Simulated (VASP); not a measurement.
## Ti3AlB3: single point with PBE

The system is Ti3AlB3.

```
Ti Al B
1.0
     5.24778    0.00000    0.00000
    -2.62389    4.54471    0.00000
     0.00000    0.00000    6.95527
Ti Al B
3 1 3
Direct
  0.50000 0.00000 0.00000
  0.00000 0.50000 0.00000
  0.50000 0.50000 0.00000
  0.00000 0.00000 0.00000
  0.00000 0.00000 0.50000
  0.00000 0.00000 0.27526
  0.00000 0.00000 0.72474
```

The cell was generated, and may not be a known phase.

```
Program                : VASP 6.6.1
Task                   : single point
Functional             : PBE
Potentials or basis    : VASP PAW PBE potentials, release 64 (Ti_sv, Al, B)
Cutoff                 : 500 eV
k mesh                 : 4 × 4 × 3
Occupations            : gaussian, width 0.2 eV
Spin                   : no spin polarisation
Dipole correction      : no
Further INCAR settings : ALGO = Normal; EDIFF = 1e-06; NBANDS = 33
```

```yaml
Pressure: -0.1 GPa
Largest_force: 0.005 eV/Å
Band_gap_on_the_k_mesh: zero (bands 24 and 25 overlap by 0.50 eV)
```

Forces on the atoms (eV/Å):
```
Ti   0.000  0.000  0.000
Ti   0.000  0.000  0.000
Ti   0.000  0.000  0.000
Al   0.000  0.000  0.000
B    0.000  0.000  0.000
B    0.000  0.000  0.005
B    0.000  0.000 -0.005
```

Levels at points of the mesh, in eV from the Fermi level:
```tsv
k point	band 22	band 23	band 24	band 25	band 26	band 27
(0.00, 0.00, 0.00)	-1.03	-0.94	-0.94	-0.37	1.16	1.54
(0.50, 0.00, 0.00)	-0.46	-0.42	0.11	0.24	0.24	0.58
```

Wall time 40 s on 1 thread of Intel Xeon 8481C, with other jobs on the host, peak memory 0.29 GiB.
